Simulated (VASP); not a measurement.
# Si16O30F (a cell with a defect) in VASP: single point with PBE+D3(BJ)

Aim: the single point of Si16O30F (a cell with a defect) with PBE+D3(BJ).

Everything below comes from runs of VASP 6.6.1. Logs are shortened: lines on timing, memory, paths and dates and some standing lists are left out, and cuts for length are marked.

### Step 1. The cell of the first run

The cell holds a defect, 47 atoms: a = 8.753 Å, b = 8.753 Å, c = 7.137 Å, α = 89.64°, β = 89.64°, γ = 89.94°.

### Step 2. Single point, PBE+D3(BJ)

File INCAR:

```
SYSTEM = Si16O30F
ALGO = Normal
EDIFF = 1E-6
ENCUT = 520
GGA = PE
GGA_COMPAT = .FALSE.
ISIF = 2
ISMEAR = -1
IVDW = 12
LASPH = .TRUE.
LCHARG = .TRUE.
LELF = .TRUE.
LREAL = Auto
LVHAR = .TRUE.
LWAVE = .FALSE.
NBANDS = 154
NELECT = 252.0
NELM = 120
PREC = Accurate
SIGMA = 0.05
```

File KPOINTS:

```
k-points
0
G
  1 1 1
  0 0 0
```

File POSCAR:

```
Si16O30F
1.0
    0.0548780000      6.1861500000      6.1928800000
    0.0548780000     -6.1861500000      6.1928800000
    7.1366000000      0.0000000000      0.0000000000
Si O F
16 30 1
Direct
    0.1627927918      0.8912550825      0.6531919907
    0.3692943510      0.0459362041      0.1024798892
    0.3360994389      0.6057894723      0.8515751227
    0.1493899886      0.4393535362      0.3859567487
    0.3650938174      0.1708293718      0.5107728620
    0.5764129464      0.3843750876      0.7398165617
    0.1523354305      0.3129474428      0.9837365421
    0.9271252743      0.1043708955      0.7725299937
    0.6675458828      0.3965067066      0.1554252616
    0.8576303713      0.5662562533      0.6142884497
    0.8353749616      0.1079181427      0.3541200237
    0.6625253830      0.8969403260      0.8725098283
    0.8365957773      0.7005609252      0.0070083674
    0.0715594952      0.8874980030      0.2396579383
    0.6366281708      0.8363706601      0.5234968711
    0.4328357346      0.6152238112      0.2706335774
    0.7583163558      0.2570701849      0.2555310116
    0.5089574219     -0.0359873337     -0.0092102195
   -0.0158979508      0.7514428023      0.1335467547
    0.5069899058      0.7546428079      0.3802823641
    0.5898011042      0.3386979140      0.9612787365
    0.4188169247      0.1277450949      0.2974043339
    0.9101908524      0.1545515614      0.5539893038
    0.0953174177      0.3597067390      0.1921674445
    0.2480770672      0.0504522116      0.6102456786
    0.2401196810      0.9154925705      0.1486607503
    0.2129050948      0.4697540234      0.8841773440
    0.2590155843      0.5854845513      0.3426580615
    0.2865684521      0.1832888679      0.9809681319
    0.0278290550      0.9468489624      0.7969732954
    0.2462165443      0.3166435466      0.5032629493
    0.4712052704      0.5390523158      0.7152547550
    0.2597515888      0.7539806327      0.7508599898
    0.0019488506      0.4983833050      0.4995633456
    0.5057286501      0.2408422507      0.6314352328
    1.0037666877      0.2506776097      0.8737986725
    0.0865290986      0.8350211333      0.4587609179
    0.9162124657      0.6357207221      0.8121230012
    0.4209778676      0.6525034529      0.0450313163
    0.7742560602      0.5438340691      0.1120422680
    0.7440382336      0.4216026314      0.6562190624
    0.7223561936      0.9655287646      0.3831917509
    0.7642501892      0.0600267223      0.8668297693
    0.7692201641      0.6959156047      0.4976733009
    0.5299704267      0.4553029841      0.2938885696
    0.9774008953      0.0487362170      0.2210697878
    0.4974360528      0.9662971376     -0.4147253244
```

Potentials or basis: VASP PAW PBE potentials, release 64 (Si, O, F).

Command:

```
$ cat potpaw_PBE.64/Si/POTCAR potpaw_PBE.64/O/POTCAR potpaw_PBE.64/F/POTCAR > POTCAR
$ mpirun -np 1 vasp_gam > vasp.out
```

OUTCAR:

```text
SYSTEM = Si16O30F
   EDIFF = 1E-6
   ENCUT = 520
   GGA = PE
   ISIF = 2
   ISMEAR = -1
   IVDW = 12
   LASPH = .TRUE.
   LREAL = Auto
   NELECT = 252.0
   NELM = 120
   PREC = Accurate
 IVDW          = 12

 ion  position               nearest neighbor table
   1  0.163  0.891  0.653-  25 1.61  37 1.62  33 1.63  30 1.64   8 2.91  14 3.06
   2  0.369  0.046  0.102-  18 1.62  22 1.63  26 1.64  29 1.65  14 3.10   5 3.12   7 3.13
   3  0.336  0.606  0.852-  27 1.62  33 1.62  39 1.63  32 1.64   6 2.97  16 3.11
   4  0.149  0.439  0.386-  31 1.60  34 1.61  24 1.63  28 1.63  16 3.03   7 3.08   5 3.14
   5  0.365  0.171  0.511-  25 1.63  35 1.63  22 1.64  31 1.65  47 2.20   6 3.11   2 3.12   4 3.14

   6  0.576  0.384  0.740-  35 1.61  41 1.61  21 1.63  32 1.65   3 2.97  10 3.06   9 3.08   5 3.11

   7  0.152  0.313  0.984-  36 1.62  24 1.62  27 1.63  29 1.63   4 3.08   8 3.09   2 3.13
   8  0.927  0.104  0.773-  43 1.62  36 1.62  23 1.63  30 1.64   1 2.91  12 3.02   7 3.09  11 3.10

   9  0.668  0.397  0.155-  17 1.62  40 1.62  21 1.63  45 1.64  16 2.92   6 3.08
  10  0.858  0.566  0.614-  44 1.60  34 1.62  38 1.63  41 1.64  13 3.05   6 3.06  15 3.12
  11  0.835  0.108  0.354-  42 1.60  17 1.63  23 1.63  46 1.64  14 2.94   8 3.10
  12  0.663  0.897  0.873-  43 1.68  18 1.69  13 2.49  15 2.56   8 3.02
  13  0.837  0.701  0.007-  19 1.64  40 1.65  38 1.66  12 2.49  10 3.05  14 3.12
  14  0.072  0.887  0.240-  19 1.61  26 1.63  37 1.63  46 1.64  11 2.94   1 3.06   2 3.10  13 3.12

  15  0.637  0.836  0.523-  42 1.68  20 1.69  44 1.70  47 1.72  12 2.56  10 3.12
  16  0.433  0.615  0.271-  20 1.59  28 1.62  39 1.64  45 1.65   9 2.92   4 3.03   3 3.11
  17  0.758  0.257  0.256-   9 1.62  11 1.63
  18  0.509  0.964  0.991-   2 1.62  12 1.69
  19  0.984  0.751  0.134-  14 1.61  13 1.64
  20  0.507  0.755  0.380-  16 1.59  15 1.69
  21  0.590  0.339  0.961-   9 1.63   6 1.63
  22  0.419  0.128  0.297-   2 1.63   5 1.64
[... 23 lines left out ...]
  46  0.977  0.049  0.221-  14 1.64  11 1.64
  47  0.497  0.966  0.585-  15 1.72   5 2.20

  LATTYP: Found a base centered monoclinic cell.
 ALAT       =    12.3862462900
 B/A-ratio  =     0.9988740503
 C/A-ratio  =     0.5761713301
 COS(beta)  =    -0.0088611188

  Lattice vectors:

 A1 = (  -0.0548780000,  -6.1861500000,  -6.1928800000)
 A2 = (  -0.0548780000,   6.1861500000,  -6.1928800000)
 A3 = (   7.1366000000,   0.0000000000,   0.0000000000)

Analysis of symmetry for initial positions (statically):
=====================================================================
 Subroutine PRICEL returns:
 Original cell was already a primitive cell.

 Routine SETGRP: Setting up the symmetry group for a
 base centered monoclinic supercell.

 Subroutine GETGRP returns: Found  1 space group operations
 (whereof  1 operations were pure point group operations)
 out of a pool of  4 trial point group operations.

The static configuration has the point symmetry C_1 .

Analysis of symmetry for dynamics (positions and initial velocities):
=====================================================================
 Subroutine PRICEL returns:
 Original cell was already a primitive cell.

 Routine SETGRP: Setting up the symmetry group for a
 base centered monoclinic supercell.

 Subroutine GETGRP returns: Found  1 space group operations
 (whereof  1 operations were pure point group operations)
 out of a pool of  4 trial point group operations.

The dynamic configuration has the point symmetry C_1 .

 Subroutine INISYM returns: Found  1 space group operations
 (whereof  1 operations are pure point group operations),
 and found     1 'primitive' translations

----------------------------------------------------------------------------------------

                                     Primitive cell

  volume of cell :     546.8075

  direct lattice vectors                    reciprocal lattice vectors
     0.054878000  6.186150000  6.192880000     0.000000000  0.080825716  0.080737880
     0.054878000 -6.186150000  6.192880000     0.000000000 -0.080825716  0.080737880
     7.136600000  0.000000000  0.000000000     0.140122748  0.000000000 -0.001241693

  length of vectors
     8.753469376  8.753469376  7.136600000     0.114242731  0.114242731  0.140128249

  position of ions in fractional coordinates (direct lattice)
     0.162792792  0.891255083  0.653191991
     0.369294351  0.045936204  0.102479889
     0.336099439  0.605789472  0.851575123
     0.149389989  0.439353536  0.385956749
     0.365093817  0.170829372  0.510772862
     0.576412946  0.384375088  0.739816562
[... 39 lines left out ...]
     0.977400895  0.048736217  0.221069788
     0.497436053  0.966297138  0.585274676

  ion indices of the primitive-cell ions
   primitive index   ion index
                 1           1
                 2           2
                 3           3
                 4           4
                 5           5
                 6           6
[... 39 lines left out ...]
                46          46
                47          47

----------------------------------------------------------------------------------------

 KPOINTS: k-points

Automatic generation of k-mesh.
 Grid dimensions read from file:
 generate k-points for:    1    1    1

 Generating k-lattice:

  Cartesian coordinates                     Fractional coordinates (reciprocal lattice)
     0.000000000  0.080825716  0.080737880     1.000000000 -0.000000000  0.000000000
     0.000000000 -0.080825716  0.080737880    -0.000000000  1.000000000  0.000000000
     0.140122748  0.000000000 -0.001241693     0.000000000  0.000000000  1.000000000

  Length of vectors
     0.114242731  0.114242731  0.140128249

  Shift w.r.t. Gamma in fractional coordinates (k-lattice)
     0.000000000  0.000000000  0.000000000

 Subroutine IBZKPT returns following result:
 ===========================================

 Found      1 irreducible k-points:

 Following reciprocal coordinates:
            Coordinates               Weight
  0.000000  0.000000  0.000000      1.000000
   k-points           NKPTS =      1   k-points in BZ     NKDIM =      1   number of bands    NBANDS=    154
   number of dos      NEDOS =    301   number of ions     NIONS =     47
   total plane-waves  NPLWV = 264600
   dimension x,y,z NGX =    70 NGY =   70 NGZ =   54
   dimension x,y,z NGXF=   140 NGYF=  140 NGZF=  108
   ions per type =              16  30   1
   NGX,Y,Z   is equivalent  to a cutoff of  13.29, 13.29, 12.58 a.u.
   NGXF,Y,Z  is equivalent  to a cutoff of  26.59, 26.59, 25.16 a.u.
 SYSTEM =  Si16O30F
   PREC   = accura    normal or accurate (medium, high low for compatibility)
   ISTART =      0    job   : 0-new  1-cont  2-samecut
   ICHARG =      2    charge: 1-file 2-atom 10-const
   ISPIN  =      1    spin polarized calculation?
   LNONCOLLINEAR =      F non collinear calculations
   LSORBIT =      F    spin-orbit coupling
   LASPH  =      T    aspherical Exc in radial PAW
   ENCUT  =  520.0 eV  38.22 Ry    6.18 a.u.  16.28 16.28 13.27*2*pi/ulx,y,z
   NELM   =    120;   NELMIN=  2; NELMDL= -5     # of ELM steps
   EDIFF  = 0.1E-05   stopping-criterion for ELM
   LREAL  =      T    real-space projection
   EDIFFG = 0.1E-04   stopping-criterion for IOM
   NSW    =      0    number of steps for IOM
   IBRION =     -1    ionic relax: 0-MD 1-quasi-New 2-CG
   NFREE  =      0    steps in history (QN), initial steepest desc. (CG)
   ISIF   =      2    stress and relaxation
   ISYM   =      2    0-nonsym 1-usesym 2-fastsym
   POTIM  = 0.5000    time-step for ionic-motion
   TEBEG  =    0.0;   TEEND  =   0.0 temperature during run
   PSTRESS=    0.0 pullay stress
   NELECT =     252.0000    total number of electrons
   NUPDOWN=      -1.0000    fix difference up-down
   EMIN   =  10.00;   EMAX   =-10.00  energy-range for DOS
   EFERMI =   0.00;   METHOD = LEGACY
   ISMEAR =    -1;   SIGMA  =   0.05  broadening in eV -4-tet -1-fermi 0-gaus
   EFERMI_NEDOS =   21; number of points for ismear=-14 and -15
   IALGO  =     38    algorithm
   IMIX   =      4    mixing-type and parameters
     AMIX     =   0.40;   BMIX     =  1.00
     AMIX_MAG =   1.60;   BMIX_MAG =  1.00
  volume/ion in A,a.u.               =      11.63        78.51
  Fermi-wavevector in a.u.,A,eV,Ry     =   1.264533  2.389621 21.756313  1.599044
  Thomas-Fermi vector in A             =   2.397833
   LORBIT       =      0    0 simple, 1 ext, 2 COOP (PROOUT), +10 PAW based schemes
   GGA     = PE    functional components
   LHFCALC =     F    Hartree Fock is set to
   AEXX    =    0.0000 exact exchange contribution
   IVDW    =    12    specifies the selected vdW correction
   LEPSILON=     F    determine dielectric tensor
   LRPA    =     F    only Hartree local field effects (RPA)
 non-spin polarized calculation
  energy-cutoff  :      520.00
  volume of cell :      546.81
 maximum number of plane-waves:      7346
 NGX is ok and might be reduce to    70

 number of electron     251.9999988 magnetization

 Free energy of the ion-electron system (eV)
  ---------------------------------------------------
  ext. energy  EPLUGINS =         0.00000000
  ---------------------------------------------------
  free energy    TOTEN  =      -355.67272090 eV

  energy without entropy =     -355.67272090  energy(sigma->0) =     -355.67272090

 E-fermi :   5.5154     XC(G=0):  -9.8403

 val. band max:        4.2302783873   @ k =   0.0000   0.0000   0.0000
 cond. band min:       7.8500662637   @ k =   0.0000   0.0000   0.0000
 fundamental gap:      3.6197878764
 Fermi energy:         5.5153935854

 k-point     1 :       0.0000    0.0000    0.0000
  band No.  band energies     occupation
      1     -19.6477      2.00000
      2     -17.3818      2.00000
      3     -16.9495      2.00000
      4     -16.7596      2.00000
      5     -16.6485      2.00000
      6     -16.5654      2.00000
[... 130 lines left out ...]
    137      10.8244      0.00000
    138      10.9666      0.00000
 [bands above 138 left out]

------------------------ aborting loop because EDIFF is reached ----------------------------------------

 Edisp (eV)   -7.54010

 E8    (eV) :    -2.6063

  FORCE on cell =-STRESS in cart. coord.  units (eV):
  Direction    XX          YY          ZZ          XY          YZ          ZX
  --------------------------------------------------------------------------------------
  -------------------------------------------------------------------------------------
  Total       9.60025     5.85836    14.62683    -1.95102     3.34253     0.60918
  in kB      28.12927    17.16532    42.85746    -5.71661     9.79379     1.78495
  external pressure =       29.38 kB  Pullay stress =        0.00 kB

 VOLUME and BASIS-vectors are now :
 -----------------------------------------------------------------------------
  energy-cutoff  :      520.00
  volume of cell :      546.81
      direct lattice vectors                 reciprocal lattice vectors
     0.054878000  6.186150000  6.192880000     0.000000000  0.080825716  0.080737880
     0.054878000 -6.186150000  6.192880000     0.000000000 -0.080825716  0.080737880
     7.136600000  0.000000000  0.000000000     0.140122748  0.000000000 -0.001241693

 POSITION                                       TOTAL-FORCE (eV/Angst)
 -----------------------------------------------------------------------------------
      4.71941     -4.50638      6.52759         0.026217      0.041158      0.018409
      0.75414      2.00034      2.57147        -0.002605      0.012645      0.004652
      6.12904     -1.66834      5.83301        -0.030514     -0.070402      0.004342
      2.78673     -1.79376      3.64602         0.031654     -0.064873     -0.015558
      3.67459      1.20175      3.31891         0.058418      0.006599      0.006652
      5.33250      1.18798      5.95004        -0.032349     -0.001688     -0.038074
[... 39 lines left out ...]
      1.63400      5.74486      6.35474        -0.010843      0.053016     -0.027179
      4.25720     -2.90044      9.06472        -0.015309     -0.079250      0.023587
 -----------------------------------------------------------------------------------
    total drift:                               -0.010811     -0.007248      0.012364

  FREE ENERGIE OF THE ION-ELECTRON SYSTEM (eV)
  ---------------------------------------------------
  free  energy   TOTEN  =      -363.2128214975 eV

  energy  without entropy=     -363.2128214975  energy(sigma->0) =     -363.21282150
```

Run time: 2.8 min. Hardware: 1 thread of Intel Xeon 8481C, shared host; peak memory 0.53 GiB.

What came out:

```
Free energy                : -363.2128 eV
Largest force              : 0.139 eV/Å
Dispersion energy per atom : -0.160 eV
```

Forces in eV/Å, atoms in the order of the input:
```
Si   0.026  0.041  0.018
Si  -0.003  0.013  0.005
Si  -0.031 -0.070  0.004
Si   0.032 -0.065 -0.016
Si   0.058  0.007  0.007
Si  -0.032 -0.002 -0.038
Si  -0.038 -0.014 -0.018
Si   0.008  0.011  0.051
Si   0.031  0.069 -0.017
Si  -0.051  0.057  0.000
Si  -0.026 -0.056 -0.032
Si  -0.057 -0.037 -0.059
Si  -0.048  0.058  0.016
Si  -0.009  0.015  0.005
Si  -0.018  0.016 -0.009
Si   0.032 -0.019  0.013
O    0.003 -0.009  0.016
O   -0.003  0.139  0.011
O    0.000 -0.051 -0.027
O    0.016 -0.012  0.006
O   -0.002 -0.008  0.015
O    0.004  0.007 -0.008
O    0.006  0.010 -0.026
O    0.005  0.023  0.013
O   -0.002  0.015 -0.046
O   -0.003  0.001  0.043
O    0.022  0.001  0.042
O   -0.012 -0.005 -0.034
O    0.015 -0.025 -0.025
O    0.004 -0.068  0.020
O   -0.019  0.047  0.014
O   -0.005  0.058 -0.019
O   -0.003 -0.013  0.004
O   -0.001 -0.014 -0.005
O    0.008 -0.016 -0.001
O    0.005  0.022  0.016
O   -0.001 -0.007  0.007
O    0.003 -0.007  0.006
O    0.008  0.017  0.004
O   -0.012 -0.049 -0.020
O    0.019  0.001  0.056
O    0.024 -0.056  0.080
O    0.012  0.002 -0.064
O    0.065  0.045 -0.031
O   -0.004 -0.045  0.028
O   -0.011  0.053 -0.027
F   -0.015 -0.079  0.024
```

Caveat: the k points lie up to 0.88 Å⁻¹ apart, too coarse for converged energies, forces and pressures; the cell carries a net charge on a neutralising background, which shifts energy and pressure; the cell is charged against a uniform background, so pressure and absolute levels hang on convention.
